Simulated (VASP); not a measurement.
# LaSi15C15 (a cell with a defect) in VASP: single point with PBE

Aim: the single point of LaSi15C15 (a cell with a defect) with PBE.

Program: VASP 6.6.1. These are calculated values, not measurements. Logs are shortened: lines on timing, memory, paths and dates and some standing lists are left out, and cuts for length are marked.

## (1) The cell of the first run

The cell holds a defect, 31 atoms: a = 6.188 Å, b = 6.188 Å, c = 10.129 Å, α = 90.00°, β = 90.00°, γ = 120.00°.

## (2) Single point, PBE, collinear spin

INCAR

```
SYSTEM = LaSi15C15
  ALGO = Normal
  EDIFF = 1E-6
  ENCUT = 520
  GGA = PE
  GGA_COMPAT = .False.
  ISIF = 2
  ISMEAR = -1
  ISPIN = 2
  LASPH = .True.
  LCHARG = .False.
  LMAXMIX = 6
  LORBIT = 11
  LREAL = Auto
  LWAVE = .False.
  MAGMOM = 0 0.07 0 0 0.01 0 0 0 0 0 0 0 0.01 0 0 0.05 0.03 0 0 0.01 0.02 0.01 0.02 0.03 0.01 0 0.02 0.05 0.02 0.01 0.02
  NBANDS = 90
  NELM = 200
  NUPDOWN = 1.0
  PREC = Accurate
  SIGMA = 0.01
```

KPOINTS

```
k-points
0
Gamma
  1 1 1
  0 0 0
```

POSCAR

```
LaSi15C15
1.0
    6.1879230300      0.0000000560      0.0000000000
   -3.0939615635      5.3588985120      0.0000000000
    0.0000000000      0.0000000000     10.1287833600
Si La C
15 1 15
Direct
    0.3339302289      0.1695260937      0.9373963448
   -0.0071509979     -0.0143133425      0.7075230157
   -0.0020388642     -0.0041254446      0.1832948963
    0.3349599712      0.6698914587      0.9381392166
    0.1737710584      0.8190307514      0.4272033204
    0.0006714894      0.5114489095      0.6918856876
    0.0015576237      0.4905391398      0.1846125281
    0.8356171644      0.1695212713      0.9373842881
    0.6740557798      0.3480910725      0.4350018098
    0.5018960911      0.0037803300      0.6859043346
    0.4999478454     -0.0001527179      0.1858190297
    0.8318163411      0.6636036402      0.9429848795
    0.6451888988      0.8189828308      0.4272197732
    0.5107796436      0.5114331586      0.6918868210
    0.4890352059      0.4905386258      0.1846202849
    0.1392842086      0.2786247629      0.4771539576
    0.3340163249      0.1706461581      0.7446944241
    0.1596212355      0.3191876318      0.2251198776
   -0.0017520460     -0.0035240881     -0.0057516250
    0.3372586806      0.6744938837      0.7460671295
    0.1669815741      0.8258574860      0.2417403107
   -0.0165682552      0.5301778101      0.5077205297
    0.0016633054      0.5018334693     -0.0031579040
    0.8366539431      0.1706549800      0.7446865362
    0.6672777413      0.3344982531      0.2479368857
    0.5056794853      0.0113568232      0.4968475554
    0.5022082887      0.0043886482     -0.0044480201
    0.8295512039      0.6591062576      0.7610986728
    0.6589225704      0.8258595018      0.2417662811
    0.5467283681      0.5301261771      0.5077200780
    0.5002072196      0.5018431027     -0.0031496018
```

Potentials or basis: VASP PAW PBE potentials, release 64 (Si, La, C).

The run is started by

```console
> cat potpaw_PBE.64/Si/POTCAR potpaw_PBE.64/La/POTCAR potpaw_PBE.64/C/POTCAR > POTCAR
> mpirun -np 1 vasp_gam > vasp.out
```

OUTCAR:

```text
SYSTEM = LaSi15C15
   EDIFF = 1E-6
   ENCUT = 520
   GGA = PE
   ISIF = 2
   ISMEAR = -1
   ISPIN = 2
   LASPH = .True.
   LORBIT = 11
   LREAL = Auto
   NELM = 200
   NUPDOWN = 1.0
   PREC = Accurate

 ion  position               nearest neighbor table
   1  0.334  0.170  0.937-  31 1.88  27 1.88  19 1.89  17 1.95   2 2.96  15 3.04  12 3.07   3 3.07
                             8 3.08  14 3.09   4 3.09  11 3.09   4 3.09   8 3.10  10 3.11  12 3.12
   2  0.993  0.986  0.708-  28 1.83  24 1.87  17 1.87  16 2.81  12 2.94   8 2.96   1 2.96   6 2.96
                            14 2.96  10 3.10  10 3.10
   3  0.998  0.996  0.183-  18 1.78  21 1.91  29 1.91  19 1.91  12 3.02   7 3.05  15 3.05   1 3.07
                             8 3.07  11 3.09  11 3.09   5 3.11  13 3.11  15 3.14   7 3.14  16 3.34
   4  0.335  0.670  0.938-  23 1.88  31 1.88  27 1.88  20 1.95  11 3.07   7 3.07  15 3.07  14 3.07
                             6 3.07   1 3.09   8 3.09  12 3.09  12 3.09   8 3.09   1 3.09  10 3.12
   5  0.174  0.819  0.427-  22 1.77  21 1.88  26 1.92  13 2.92  16 3.00  11 3.01   9 3.01   7 3.02
                             3 3.11  16 3.28
   6  0.001  0.511  0.692-  28 1.85  22 1.88  20 1.89  24 1.90  16 2.96   2 2.96  14 3.03  12 3.07
                             4 3.07  10 3.07   8 3.09  10 3.11   9 3.14
   7  0.002  0.491  0.185-  18 1.81  21 1.89  23 1.90  25 1.90  15 3.02   5 3.02   8 3.04   3 3.05
                            12 3.06  11 3.07   4 3.07   9 3.09  11 3.12   3 3.14
   8  0.836  0.170  0.937-  23 1.88  27 1.88  19 1.89  24 1.95   2 2.96   7 3.04  12 3.07   3 3.07
                             1 3.08   6 3.09   4 3.09  11 3.09   4 3.09   1 3.10  10 3.11  12 3.12
   9  0.674  0.348  0.435-  30 1.82  22 1.82  25 1.90  26 1.91   5 3.01  13 3.01  15 3.09   7 3.09
[... 16 lines left out ...]
  18  0.160  0.319  0.225-   3 1.78  15 1.81   7 1.81  16 2.56
  19  0.998  0.996  0.994-  12 1.86   1 1.89   8 1.89   3 1.91
  20  0.337  0.674  0.746-  10 1.87  14 1.89   6 1.89   4 1.95
  21  0.167  0.826  0.242-  11 1.87   5 1.88   7 1.89   3 1.91
  22  0.983  0.530  0.508-   5 1.77   9 1.82   6 1.88  16 2.22
  23  0.002  0.502  0.997-  12 1.86   8 1.88   4 1.88   7 1.90
  24  0.837  0.171  0.745-   2 1.87  10 1.89   6 1.90   8 1.95
  25  0.667  0.334  0.248-   9 1.90  11 1.90  15 1.90   7 1.90
  26  0.506  0.011  0.497-   9 1.91  10 1.92  13 1.92   5 1.92
  27  0.502  0.004  0.996-   1 1.88   8 1.88   4 1.88  11 1.93
  28  0.830  0.659  0.761-   2 1.83  12 1.84  14 1.85   6 1.85
  29  0.659  0.826  0.242-  11 1.87  13 1.88  15 1.89   3 1.91
  30  0.547  0.530  0.508-  13 1.77   9 1.82  14 1.88  16 2.23
  31  0.500  0.502  0.997-  12 1.86   1 1.88   4 1.88  15 1.90

  LATTYP: Found a hexagonal cell.
 ALAT       =     6.1879230300
 C/A-ratio  =     1.6368631786

  Lattice vectors:

 A1 = (   6.1879230300,   0.0000000560,   0.0000000000)
 A2 = (  -3.0939615635,   5.3588985120,   0.0000000000)
 A3 = (   0.0000000000,   0.0000000000,  10.1287833600)

Analysis of symmetry for initial positions (statically):
=====================================================================
 Subroutine PRICEL returns:
 Original cell was already a primitive cell.

 Routine SETGRP: Setting up the symmetry group for a
 hexagonal supercell.

 Subroutine GETGRP returns: Found  1 space group operations
 (whereof  1 operations were pure point group operations)
 out of a pool of 24 trial point group operations.

The static configuration has the point symmetry C_1 .

Analysis of symmetry for dynamics (positions and initial velocities):
=====================================================================
 Subroutine PRICEL returns:
 Original cell was already a primitive cell.

 Routine SETGRP: Setting up the symmetry group for a
 hexagonal supercell.

 Subroutine GETGRP returns: Found  1 space group operations
 (whereof  1 operations were pure point group operations)
 out of a pool of 24 trial point group operations.

The dynamic configuration has the point symmetry C_1 .

Analysis of structural, dynamic, and magnetic symmetry:
=====================================================================
 Subroutine PRICEL returns:
 Original cell was already a primitive cell.

 Routine SETGRP: Setting up the symmetry group for a
 hexagonal supercell.

[... 126 lines left out ...]
   NGX,Y,Z   is equivalent  to a cutoff of  12.90, 12.90, 13.13 a.u.
   NGXF,Y,Z  is equivalent  to a cutoff of  25.79, 25.79, 26.26 a.u.
 SYSTEM =  LaSi15C15
   PREC   = accura    normal or accurate (medium, high low for compatibility)
   ISTART =      0    job   : 0-new  1-cont  2-samecut
   ICHARG =      2    charge: 1-file 2-atom 10-const
   ISPIN  =      2    spin polarized calculation?
   LNONCOLLINEAR =      F non collinear calculations
   LSORBIT =      F    spin-orbit coupling
   LASPH  =      T    aspherical Exc in radial PAW
   ENCUT  =  520.0 eV  38.22 Ry    6.18 a.u.  11.51 11.51 18.83*2*pi/ulx,y,z
   NELM   =    200;   NELMIN=  2; NELMDL= -5     # of ELM steps
   EDIFF  = 0.1E-05   stopping-criterion for ELM
   LREAL  =      T    real-space projection
   EDIFFG = 0.1E-04   stopping-criterion for IOM
   NSW    =      0    number of steps for IOM
   IBRION =     -1    ionic relax: 0-MD 1-quasi-New 2-CG
   NFREE  =      0    steps in history (QN), initial steepest desc. (CG)
   ISIF   =      2    stress and relaxation
   ISYM   =      2    0-nonsym 1-usesym 2-fastsym
   POTIM  = 0.5000    time-step for ionic-motion
   TEBEG  =    0.0;   TEEND  =   0.0 temperature during run
   PSTRESS=    0.0 pullay stress
   NELECT =     131.0000    total number of electrons
   NUPDOWN=       1.0000    fix difference up-down
   EMIN   =  10.00;   EMAX   =-10.00  energy-range for DOS
   EFERMI =   0.00;   METHOD = LEGACY
   ISMEAR =    -1;   SIGMA  =   0.01  broadening in eV -4-tet -1-fermi 0-gaus
   EFERMI_NEDOS =   21; number of points for ismear=-14 and -15
   IALGO  =     38    algorithm
   IMIX   =      4    mixing-type and parameters
     AMIX     =   0.40;   BMIX     =  1.00
     AMIX_MAG =   1.60;   BMIX_MAG =  1.00
  volume/ion in A,a.u.               =      10.83        73.12
  Fermi-wavevector in a.u.,A,eV,Ry     =   1.196114  2.260328 19.465712  1.430689
  Thomas-Fermi vector in A             =   2.332063
   LORBIT       =     11    0 simple, 1 ext, 2 COOP (PROOUT), +10 PAW based schemes
   GGA     = PE    functional components
   LHFCALC =     F    Hartree Fock is set to
   AEXX    =    0.0000 exact exchange contribution
   IVDW    =     0    specifies the selected vdW correction
   LEPSILON=     F    determine dielectric tensor
   LRPA    =     F    only Hartree local field effects (RPA)
 spin polarized calculation
  energy-cutoff  :      520.00
  volume of cell :      335.88
 maximum number of plane-waves:      4519
 NGX is ok and might be reduce to    48
   NGX = 23   NGY = 23   NGZ = 37

 number of electron     131.0000001 magnetization       1.0000212

 Free energy of the ion-electron system (eV)
  ---------------------------------------------------
  ext. energy  EPLUGINS =         0.00000000
  ---------------------------------------------------
  free energy    TOTEN  =      -208.95397818 eV

  energy without entropy =     -208.95397818  energy(sigma->0) =     -208.95397818

 E-fermi :   8.9658     XC(G=0): -11.2861

 val. band max:        9.5837684664   @ k =   0.0000   0.0000   0.0000
 cond. band min:      10.1059052470   @ k =   0.0000   0.0000   0.0000
 fundamental gap:      0.5221367806
 Fermi energy:         9.8883420550

 spin component 1

 k-point     1 :       0.0000    0.0000    0.0000
  band No.  band energies     occupation
      1     -21.6746      1.00000
      2      -6.9978      1.00000
      3      -6.7837      1.00000
      4      -6.6457      1.00000
      5      -6.4485      1.00000
      6      -5.3444      1.00000
[... 69 lines left out ...]
     76      12.2145      0.00000
     77      12.6159      0.00000
 Fermi energy:         8.9657902855

 spin component 2

 k-point     1 :       0.0000    0.0000    0.0000
  band No.  band energies     occupation
      1     -21.6178      1.00000
      2      -6.9569      1.00000
      3      -6.7590      1.00000
      4      -6.5886      1.00000
      5      -6.3168      1.00000
      6      -5.2985      1.00000
[... 69 lines left out ...]
     76      12.2683      0.00000
     77      12.6642      0.00000
 [bands above 77 left out]

------------------------ aborting loop because EDIFF is reached ----------------------------------------

  FORCE on cell =-STRESS in cart. coord.  units (eV):
  Direction    XX          YY          ZZ          XY          YZ          ZX
  --------------------------------------------------------------------------------------
  -------------------------------------------------------------------------------------
  Total       27.4803981     43.3807328      5.6065345     -0.0051742      3.2347785     -0.0041486
  in kB      131.0858703    206.9329964     26.7440615     -0.0246816     15.4304079     -0.0197895
  external PRESSURE =     121.5876427 kB  Pullay stress =       0.0000000 kB

 VOLUME and BASIS-vectors are now :
 -----------------------------------------------------------------------------
  energy-cutoff  :      520.00
  volume of cell :      335.88
      direct lattice vectors                 reciprocal lattice vectors
     6.187923030  0.000000056  0.000000000     0.161605112  0.093302757  0.000000000
    -3.093961564  5.358898512  0.000000000    -0.000000002  0.186605511  0.000000000
     0.000000000  0.000000000 10.128783360     0.000000000  0.000000000  0.098728541

 POSITION                                       TOTAL-FORCE (eV/Angst)
 -----------------------------------------------------------------------------------
      1.54183      0.90847      9.49468         0.001190     -0.000671      0.000103
      3.09400      5.28219      7.16635         0.000641     -0.004311      0.004088
      3.09411      5.33679      1.85655        -0.000466      0.006255     -0.009891
      0.00009      3.58988      9.50221         0.000020     -0.000569      0.008016
     -1.45877      4.38910      4.32705         0.012658     -0.009645      0.004044
     -1.57825      2.74080      7.00796        -0.013430      0.002001      0.004035
[... 23 lines left out ...]
      1.74292      2.84089      5.14259        -0.009830     -0.012174     -0.010697
      1.54256      2.68933     10.09688         0.008343      0.006893      0.002568
 -----------------------------------------------------------------------------------
    total drift:                               -0.000540      0.006867      0.040602

  FREE ENERGIE OF THE ION-ELECTRON SYSTEM (eV)
  ---------------------------------------------------
  free  energy   TOTEN  =      -208.9539781766 eV

  energy  without entropy=     -208.9539781766  energy(sigma->0) =     -208.95397818

 total charge

# of ion       s       p       d       f       tot
--------------------------------------------------
    1        0.668   0.975   0.000   0.000   1.644
    2        0.699   0.980   0.000   0.000   1.680
    3        0.666   0.987   0.000   0.000   1.653
    4        0.666   0.979   0.000   0.000   1.645
    5        0.712   0.972   0.000   0.000   1.684
    6        0.663   0.994   0.000   0.000   1.657
[... 23 lines left out ...]
   30        0.840   1.784   0.000   0.000   2.624
   31        0.788   1.799   0.000   0.000   2.588
--------------------------------------------------
tot         24.213  47.165   1.153   0.286  72.816

 magnetization (x)

# of ion       s       p       d       f       tot
--------------------------------------------------
    1       -0.000   0.003   0.000   0.000   0.003
    2        0.030   0.087   0.000   0.000   0.117
    3        0.002  -0.000   0.000   0.000   0.002
    4       -0.000   0.001   0.000   0.000   0.000
    5        0.001   0.010   0.000   0.000   0.011
    6       -0.000  -0.001   0.000   0.000  -0.001
[... 23 lines left out ...]
   30       -0.000   0.005   0.000   0.000   0.004
   31        0.002   0.015   0.000   0.000   0.016
--------------------------------------------------
tot          0.070   0.285   0.103   0.023   0.480
```

Run time: 5.6 min. Hardware: 1 thread of Intel Xeon 8481C, shared host; peak memory 0.58 GiB.

What came out:

- Free energy: -208.9540 eV
- Pressure: 12.2 GPa
- Largest force: 0.026 eV/Å
- Net moment: 1.00 μB per cell
- Site moments: Si +0.00, +0.12, +0.01, -0.00 (each value once); La +0.13; C +0.03, -0.00, +0.01, +0.02, +0.00, +0.04 (each value once) μB
- Valence electrons inside the program's atomic spheres: Si 1.64, 1.68, 1.65, 1.66, 1.69, 1.71 (each value once); La 9.15; C 2.55, 2.62, 2.58, 2.57, 2.59, 2.56, 2.50, 2.65 (each value once)

Forces in eV/Å, atoms in the order of the input:
```
Si   0.001 -0.001  0.000
Si   0.001 -0.004  0.004
Si   0.000  0.006 -0.010
Si   0.000 -0.001  0.008
Si   0.013 -0.010  0.004
Si  -0.013  0.002  0.004
Si   0.006  0.001  0.005
Si  -0.001  0.000  0.001
Si   0.000 -0.009  0.017
Si   0.000  0.008 -0.007
Si   0.000 -0.002  0.004
Si   0.000  0.003  0.001
Si  -0.011 -0.009  0.003
Si   0.013  0.001  0.004
Si  -0.006  0.002  0.006
La   0.001  0.025 -0.006
C   -0.002  0.002  0.002
C   -0.001 -0.001  0.002
C    0.000 -0.013 -0.004
C    0.000 -0.010 -0.012
C   -0.021 -0.005 -0.013
C    0.008 -0.012 -0.011
C   -0.008  0.007  0.003
C    0.001  0.002  0.000
C    0.000  0.003  0.001
C    0.001  0.023 -0.002
C    0.000 -0.006  0.007
C    0.001  0.008  0.009
C    0.020 -0.005 -0.013
C   -0.010 -0.012 -0.011
C    0.008  0.007  0.003
```

Caveat: the k points lie up to 1.17 Å⁻¹ apart, too coarse for converged energies, forces and pressures; spin-orbit coupling is left out, which moves the levels of the heavy elements; the total moment is fixed, so each spin has its own Fermi level and the state may be an excited one.
